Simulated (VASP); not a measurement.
Crystal: Ta.

```
CELL_PARAMETERS angstrom
-1.67671 1.67671 1.67671
1.67671 -1.67671 1.67671
1.67671 1.67671 -1.67671
ATOMIC_POSITIONS crystal
Ta 0.00000 0.00000 0.00000
```

Base run:

- Program: VASP 6.6.1
- Functional: PBEsol
- Potentials or basis: VASP PAW PBE potentials, release 64 (Ta_pv)
- Cutoff: 400 eV
- k mesh: 14 × 14 × 14
- Occupations: fermi-dirac, width 0.05 eV
- Spin: no spin polarisation

Its results: band gap on the k mesh zero (an odd number of electrons rules out a gap without spin polarisation); pressure -12.1 GPa.

**Question.** The run is repeated on the same cell with these changes: functional from PBEsol to r2SCAN; cutoff from 400 eV to 550 eV; further incar settings from ALGO = Normal; EDIFF = 1e-08; NBANDS = 12 to ALGO = Normal; EDIFF = 1e-06; NBANDS = 12. What comes out?

**Answer.** Band gap on the k mesh zero (an odd number of electrons rules out a gap without spin polarisation); pressure -8.1 GPa.

Caveats: the cell stands under tension; the PAW data sets were made with another functional, which shifts forces and pressure a little; spin-orbit coupling is left out, which moves the levels of the heavy elements.

Of two timed runs behind this, the shorter took 24 s of wall time and the longer 2.7 min, on one MPI rank of AMD EPYC 7R43 (Zen 3) or Intel Xeon 8481C. Among them: r2SCAN single point, 2.7 min. Launch command: `mpirun -np 1 vasp_std > vasp.out`. The hosts were shared with other jobs, which can slow a run.
